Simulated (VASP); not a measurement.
Wanted: the native input for a VASP 6.6.1 run.

* Task: single point
* Functional: PBEsol
* Potentials or basis: VASP PAW PBE potentials, release 64 (In_d, O)
* Cutoff: 520 eV
* k mesh: 6 × 6 × 6
* Occupations: gaussian, width 0.02 eV
* Spin: no spin polarisation
* Dipole correction: no
* Further INCAR settings: ALGO = Normal; EDIFF = 1e-06; NBANDS = 55

The structure of In2O3 lies in POSCAR:

```
In2O3
1.0
    2.7562186657      1.5913035886      4.8456979698
   -2.7562186657      1.5913035886      4.8456979698
    0.0000000000     -3.1826071772      4.8456979698
In O
4 6
Direct
    0.6425528060      0.6425528060      0.6425528060
    0.8574471940      0.8574471940      0.8574471940
    0.3574471940      0.3574471940      0.3574471940
    0.1425528060      0.1425528060      0.1425528060
    0.0458555502      0.7500000000      0.4541444498
    0.7500000000      0.4541444498      0.0458555502
    0.4541444498      0.0458555502      0.7500000000
    0.9541444498      0.2500000000      0.5458555502
    0.5458555502      0.9541444498      0.2500000000
    0.2500000000      0.5458555502      0.9541444498
```

The input as run:

INCAR

```
SYSTEM = In2O3
PREC = Accurate ; ENCUT = 520
EDIFF = 1E-6 ; ISMEAR = 0
SIGMA = 0.02 ; LREAL = .False.
LASPH = .True. ; NELM = 60
ALGO = Normal ; ISIF = 2
LWAVE = .False. ; LCHARG = .False.
GGA = PS ; NBANDS = 55
```

KPOINTS

```
regular mesh
0
Gamma
  6 6 6
  0 0 0
```

Potentials or basis: VASP PAW PBE potentials, release 64 (In_d, O).

Launch:

```sh
$ cat potpaw_PBE.64/In_d/POTCAR potpaw_PBE.64/O/POTCAR > POTCAR
$ mpirun -np 1 vasp_std > vasp.out
```

It gave:

```
Pressure               : 0.5 GPa
Largest force          : 0.005 eV/Å
Band gap on the k mesh : 1.11 eV (least direct gap 1.16 eV)
```

Caveat: the PAW data sets were made with another functional, which shifts forces and pressure a little; spin-orbit coupling is left out, which moves the levels of the heavy elements.

It took 6.5 min on 1 thread of Intel(R) Xeon(R) Platinum 8375C CPU @ 2.90GHz (Ice Lake) (shared host), peak memory 0.41 GiB.
